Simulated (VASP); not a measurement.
# Ir in VASP: relaxation of the atoms with PBE

Aim: the relaxation of the atoms of Ir with PBE.

Everything below comes from runs of VASP 6.6.1. Logs are shortened: lines on timing, memory, paths and dates and some standing lists are left out, and cuts for length are marked.

## Step 1: The cell of the first run

The cell holds a slab with vacuum, 16 atoms: a = 5.474 Å, b = 5.474 Å, c = 21.806 Å, α = 90.00°, β = 90.00°, γ = 90.00°.

## Step 2: Relaxation of the atoms, PBE

Contents of INCAR:

```
SYSTEM = Ir
PREC = Accurate ; ENCUT = 520
EDIFF = 1E-6 ; ISMEAR = 0
SIGMA = 0.1 ; LREAL = Auto
LASPH = .TRUE. ; NELM = 60
ALGO = Normal ; ISIF = 2
LWAVE = .FALSE. ; LCHARG = .FALSE.
LDIPOL = .TRUE. ; IDIPOL = 3
DIPOL = 0.5 0.5 0.500 ; GGA = PE
IBRION = 2 ; NSW = 90
EDIFFG = -0.03 ; LUSENCCL = .FALSE.
```

Contents of KPOINTS:

```
Automatic mesh
0
G
  4 4 1
  0 0 0
```

Contents of POSCAR:

```
Ir
1.0
    5.4739356050      0.0000000000      0.0000000000
    0.0000000000      5.4739356050      0.0000000000
    0.0000000000      0.0000000000     21.8059854791
Ir
16
Selective dynamics
Direct
    0.2500000000      0.2500000000      0.3668717476  F F F
    0.2500000000      0.7500000000      0.3668717476  F F F
    0.7500000000      0.2500000000      0.3668717476  F F F
    0.7500000000      0.7500000000      0.3668717476  F F F
    0.5000000000      0.5000000000      0.4556239159  F F F
    0.5000000000      0.0000000000      0.4556239159  F F F
    0.0000000000      0.5000000000      0.4556239159  F F F
    0.0000000000      0.0000000000      0.4556239159  F F F
    0.7500000000      0.7500000000      0.5443760841  T T T
    0.7500000000      0.2500000000      0.5443760841  T T T
    0.2500000000      0.7500000000      0.5443760841  T T T
    0.2500000000      0.2500000000      0.5443760841  T T T
    0.0000000000      0.0000000000      0.6331282524  T T T
    0.0000000000      0.5000000000      0.6331282524  T T T
    0.5000000000      0.0000000000      0.6331282524  T T T
    0.5000000000      0.5000000000      0.6331282524  T T T
```

Potentials or basis: VASP PAW PBE potentials, release 64 (Ir).

Run with:

```console
$ cat potpaw_PBE.64/Ir/POTCAR > POTCAR
$ mpirun -np 1 vasp_std > vasp.out
```

OUTCAR:

```text
SYSTEM = Ir
   PREC = Accurate
   ENCUT = 520
   EDIFF = 1E-6
   ISMEAR = 0
   LREAL = Auto
   LASPH = .TRUE.
   NELM = 60
   ISIF = 2
   GGA = PE
   IBRION = 2
   NSW = 90
   EDIFFG = -0.03

 ion  position               nearest neighbor table
   1  0.250  0.250  0.367-   2 2.74   3 2.74   2 2.74   3 2.74   7 2.74   8 2.74   5 2.74   6 2.74

   2  0.250  0.750  0.367-   1 2.74   4 2.74   1 2.74   4 2.74   7 2.74   8 2.74   5 2.74   6 2.74

   3  0.750  0.250  0.367-   1 2.74   4 2.74   4 2.74   1 2.74   7 2.74   8 2.74   5 2.74   6 2.74
[... 33 lines left out ...]
 A1 = (   5.4739356050,   0.0000000000,   0.0000000000)
 A2 = (   0.0000000000,   5.4739356050,   0.0000000000)
 A3 = (   0.0000000000,   0.0000000000,  21.8059854791)

Analysis of symmetry for initial positions (statically):
=====================================================================
 Subroutine PRICEL returns following result:

  LATTYP: Found a simple tetragonal cell.
 ALAT       =     2.7369678025
 C/A-ratio  =     7.9672057008
[... 12 lines left out ...]
 Subroutine GETGRP returns: Found 16 space group operations
 (whereof  8 operations were pure point group operations)
 out of a pool of 16 trial point group operations.

The static configuration has the point symmetry C_4v.
 The point group associated with its full space group is D_4h.

Analysis of symmetry for dynamics (positions and initial velocities):
=====================================================================
 Subroutine PRICEL returns following result:

  LATTYP: Found a simple tetragonal cell.
 ALAT       =     2.7369678025
 C/A-ratio  =     7.9672057008
[... 12 lines left out ...]
 Subroutine GETGRP returns: Found 16 space group operations
 (whereof  8 operations were pure point group operations)
 out of a pool of 16 trial point group operations.

The dynamic configuration has the point symmetry C_4v.
 The point group associated with its full space group is D_4h.

Analysis of constrained symmetry for selective dynamics:
=====================================================================
 Subroutine PRICEL returns following result:

  LATTYP: Found a simple tetragonal cell.
 ALAT       =     2.7369678025
 C/A-ratio  =     7.9672057008
[... 142 lines left out ...]

 number of electron     143.9999983 magnetization

 Free energy of the ion-electron system (eV)
  ---------------------------------------------------
  ext. energy  EPLUGINS =         0.00000000
  ---------------------------------------------------
  free energy    TOTEN  =      -130.26219836 eV

  energy without entropy =     -130.14654624  energy(sigma->0) =     -130.20437230

------------------------ aborting loop because EDIFF is reached ----------------------------------------

  FORCE on cell =-STRESS in cart. coord.  units (eV):
  Direction    XX          YY          ZZ          XY          YZ          ZX
  --------------------------------------------------------------------------------------
  -------------------------------------------------------------------------------------
  Total      -20.8356634    -20.8356634    -13.1682266      0.0000000     -0.0000000      0.0000000
  in kB      -51.0908147    -51.0908147    -32.2896090      0.0000000     -0.0000000      0.0000000
  external PRESSURE =     -44.8237461 kB  Pullay stress =       0.0000000 kB
[... 239 lines left out ...]
 number of electron     143.9999982 magnetization

------------------------ aborting loop because EDIFF is reached ----------------------------------------

 vacuum level on the upper side and lower side of the slab       (xc-potential included)        -0.015         0.003

  FORCE on cell =-STRESS in cart. coord.  units (eV):
  Direction    XX          YY          ZZ          XY          YZ          ZX
  --------------------------------------------------------------------------------------
  -------------------------------------------------------------------------------------
  Total      -16.3128535    -16.3128535     -5.0809851      0.0000000      0.0000000      0.0000000
  in kB      -40.0005010    -40.0005010    -12.4590067      0.0000000      0.0000000      0.0000000
  external PRESSURE =     -30.8200029 kB  Pullay stress =       0.0000000 kB
[... 31 lines left out ...]
  FREE ENERGIE OF THE ION-ELECTRON SYSTEM (eV)
  ---------------------------------------------------
  free  energy   TOTEN  =      -130.4141802383 eV

  energy  without entropy=     -130.3029275889  energy(sigma->0) =     -130.35855391

 dipolmoment           0.000000      0.000000      0.013328 electrons x Angstroem

--------------------------------------- Ionic step        7  -------------------------------------------

 number of electron     143.9999983 magnetization

 dipolmoment           0.000000      0.000000     -0.002717 electrons x Angstroem

 Free energy of the ion-electron system (eV)
  ---------------------------------------------------
  ext. energy  EPLUGINS =         0.00000000
  ---------------------------------------------------
  free energy    TOTEN  =      -130.41688887 eV

  energy without entropy =     -130.30492003  energy(sigma->0) =     -130.36090445

 E-fermi :  -0.1261     XC(G=0):  -5.8459

 val. band max:       -0.1454811525   @ k =   0.2500   0.0000   0.0000
 cond. band min:      -0.1231545970   @ k =   0.2500   0.0000   0.0000
 fundamental gap:      0.0223265555
 Fermi energy:        -0.1261271088

 k-point     1 :       0.0000    0.0000    0.0000
  band No.  band energies     occupation
      1     -10.1940      2.00000
      2      -8.2996      2.00000
      3      -7.4671      2.00000
      4      -7.4671      2.00000
      5      -7.3830      2.00000
      6      -7.3830      2.00000
[... 511 lines left out ...]
     83       0.7224      0.00000
     84       0.7224      0.00000
 [bands above 84 left out]

------------------------ aborting loop because EDIFF is reached ----------------------------------------

 vacuum level on the upper side and lower side of the slab       (xc-potential included)        -0.112        -0.076

  FORCE on cell =-STRESS in cart. coord.  units (eV):
  Direction    XX          YY          ZZ          XY          YZ          ZX
  --------------------------------------------------------------------------------------
  -------------------------------------------------------------------------------------
  Total      -16.9658951    -16.9658951     -6.6518831      0.0000000      0.0000000      0.0000000
  in kB      -41.6018145    -41.6018145    -16.3109818      0.0000000      0.0000000      0.0000000
  external PRESSURE =     -33.1715369 kB  Pullay stress =       0.0000000 kB
[... 31 lines left out ...]
  FREE ENERGIE OF THE ION-ELECTRON SYSTEM (eV)
  ---------------------------------------------------
  free  energy   TOTEN  =      -130.4168888665 eV

  energy  without entropy=     -130.3049200280  energy(sigma->0) =     -130.36090445

 reached required accuracy - stopping structural energy minimisation

 vacuum level on the upper side and lower side of the slab         5.367         5.395
```

CONTCAR:

```text
Ir
    1.000000000000000
     5.4739356050000003    0.0000000000000000    0.0000000000000000
     0.0000000000000000    5.4739356050000003    0.0000000000000000
     0.0000000000000000    0.0000000000000000   21.8059854790999985
  Ir
    16
Selective dynamics
Direct
[... 14 lines left out ...]
     0.5000000000000000    0.0000000000000000    0.6297576625925442   T   T   T
     0.5000000000000000    0.5000000000000000    0.6297576625925442   T   T   T

  0.00000000E+00  0.00000000E+00  0.00000000E+00
  0.00000000E+00  0.00000000E+00  0.00000000E+00
  0.00000000E+00  0.00000000E+00  0.00000000E+00
  0.00000000E+00  0.00000000E+00  0.00000000E+00
  0.00000000E+00  0.00000000E+00  0.00000000E+00
  0.00000000E+00  0.00000000E+00  0.00000000E+00
[... 8 lines left out ...]
  0.00000000E+00  0.00000000E+00  0.00000000E+00
  0.00000000E+00  0.00000000E+00  0.00000000E+00
```

Wall time 11 min (1 × NVIDIA H100 80GB with 1 thread of AMD EPYC 7R13 (Zen 3), shared host); peak memory 1.6 GiB.

What came out:

```yaml
Free_energy: -130.4169 eV
Energy_gained_by_relaxing: 9.7 meV/atom
Ionic_steps: 7
Band_gap_on_the_k_mesh: zero (bands 72 and 73 overlap by 0.80 eV)
```

Step by step:
```tsv
step	energy change (eV)	largest force on free atoms (eV/Å)	pressure (GPa)
1	0.0000	0.8208	-4.48
2	-0.1402	0.1828	-3.87
3	-0.1413	0.1219	-3.80
4	-0.1463	0.1005	-3.70
5	-0.1527	0.0547	-3.50
6	-0.1520	0.0692	-3.08
7	-0.1547	0.0157	-3.32
```

Final structure:
```xyz
16
Lattice="5.4739 0.0000 0.0000 0.0000 5.4739 0.0000 0.0000 0.0000 21.8060" Properties=species:S:1:pos:R:3 pbc="T T T"
Ir    1.3685    1.3685    8.0000
Ir    1.3685    4.1055    8.0000
Ir    4.1055    1.3685    8.0000
Ir    4.1055    4.1055    8.0000
Ir    2.7370    2.7370    9.9353
Ir    2.7370    0.0000    9.9353
Ir    0.0000    2.7370    9.9353
Ir    0.0000    0.0000    9.9353
Ir    4.1055    4.1055   11.8879
Ir    4.1055    1.3685   11.8879
Ir    1.3685    4.1055   11.8879
Ir    1.3685    1.3685   11.8879
Ir    0.0000    0.0000   13.7325
Ir    0.0000    2.7370   13.7325
Ir    2.7370    0.0000   13.7325
Ir    2.7370    2.7370   13.7325
```

Levels at points of the mesh, in eV from the Fermi level:
```
           k point  band 69  band 70  band 71  band 72  band 73  band 74
(0.00, 0.00, 0.00)     0.15     0.25     0.52     0.53     0.76     0.77
(0.50, 0.00, 0.00)    -0.21    -0.21     0.13     0.13     0.15     0.15
(0.50, 0.50, 0.00)    -1.10    -1.10    -1.10    -1.10    -0.28    -0.28
```

Caveat: spin-orbit coupling is left out, which moves the levels of the heavy elements.

The gap in the log of VASP goes by the Fermi energy; the results here count the filled bands.